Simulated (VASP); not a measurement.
KTaO3:

```xyz
5
Lattice="3.9901 0.0000 0.0000 0.0000 3.9901 0.0000 0.0000 0.0000 4.1497" Properties=species:S:1:pos:R:3 pbc="T T T"
K     0.0000    0.0000    0.0000
Ta    1.9951    1.9951    2.0749
O     1.9951    1.9951    0.0000
O     1.9951    0.0000    2.0749
O     0.0000    1.9951    2.0749
```

This cell differs from its parent crystal: uniaxial z strain +4.0%.

Base run:

```yaml
Program: VASP 6.6.1
Functional: HSE06
Potentials_or_basis: VASP PAW PBE potentials, release 64 (K_sv, Ta_sv_GW, O)
Cutoff: 520 eV
k_mesh: 4 × 4 × 4
Occupations: gaussian, width 0.01 eV
Spin: no spin polarisation
```

Its results: band gap on the k mesh 3.36 eV (least direct gap 4.01 eV); pressure -8.3 GPa.

Problem. The run is repeated on the same cell with these changes: functional from HSE06 to r2SCAN; cutoff from 520 eV to 770 eV; k mesh from 4 × 4 × 4 to 6 × 6 × 6. What comes out?

Solution. Band gap on the k mesh 2.46 eV (least direct gap 3.09 eV); pressure -6.9 GPa.

Several settings changed at once.

Caveats: the PAW data sets were made with another functional, which shifts forces and pressure a little; spin-orbit coupling is left out, which moves the levels of the heavy elements; the stress differs along the axes, from -16 to -4 GPa (at least some runs); the stress differs along the axes, from -15 to -3 GPa (at least some runs).

A k mesh can miss the band edges.

Wall time of the runs with 5 atoms in the input: r2SCAN single point, 4.4 min on one MPI rank of Intel Xeon Platinum 8488C (Sapphire Rapids); HSE06 single point, 50 min on one MPI rank of Intel Xeon 6975P-C (Granite Rapids). Launch command: `mpirun -np 1 vasp_std > vasp.out`. This isn't a like-for-like benchmark. The hosts were shared, so the times are rough.
